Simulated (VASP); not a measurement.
Write the native input for VASP 6.6.1 that does the following.

* Task: single point
* Functional: PBE
* Potentials or basis: VASP PAW PBE potentials, release 64 (La, O)
* Cutoff: 520 eV
* k mesh: 12 × 12 × 12
* Occupations: fermi-dirac, width 0.0612256 eV
* Spin: no spin polarisation
* Dipole correction: no
* Further INCAR settings: ALGO = Normal; EDIFF = 1e-06; NBANDS = 22

The structure of LaO3 (ReO3 type) lies in POSCAR:

```
LaO3
1.0
    4.4305271537      0.0000000000      0.0000000000
    0.0000000000      4.4305271537      0.0000000000
    0.0000000000      0.0000000000      4.4305271537
La O
1 3
Direct
    0.0000000000      0.0000000000      0.0000000000
    0.5000000000      0.0000000000      0.0000000000
    0.0000000000      0.5000000000      0.0000000000
    0.0000000000      0.0000000000      0.5000000000
```

The input as run:

INCAR

```
ALGO     = Normal         # electronic algorithm
EDIFF    = 1E-6           # SCF threshold, eV
ENCUT    = 520            # plane-wave cutoff, eV
GGA      = PE             # functional
ISIF     = 2              # what is computed and relaxed
ISMEAR   = -1             # smearing method
LASPH    = True           # aspherical terms in the spheres
LCHARG   = True           # write CHGCAR
LELF     = True           # ELF
LREAL    = False          # projectors in reciprocal space
LVHAR    = True         
LWAVE    = False          # write WAVECAR
NBANDS   = 22             # bands
NELM     = 80             # most SCF steps
PREC     = Accurate       # precision mode
SIGMA    = 0.06122561905347299 # smearing width, eV
```

KPOINTS

```
k-points
0
Gamma
  12 12 12
```

Potentials or basis: VASP PAW PBE potentials, release 64 (La, O).

Run with:

```sh
$ cat potpaw_PBE.64/La/POTCAR potpaw_PBE.64/O/POTCAR > POTCAR
$ mpirun -np 1 vasp_std > vasp.out
```

Results of the run:

```yaml
Pressure: 1.3 GPa
Band_gap_on_the_k_mesh: zero (an odd number of electrons rules out a gap without spin polarisation)
```

Caveat: spin-orbit coupling is left out, which moves the levels of the heavy elements; an odd number of electrons without spin polarisation forces a metal; a magnetic or distorted state may lie lower.

It took 76 s on 1 thread of Intel(R) Xeon(R) 6975P-C (Granite Rapids), on a shared host, peak memory 0.32 GiB.
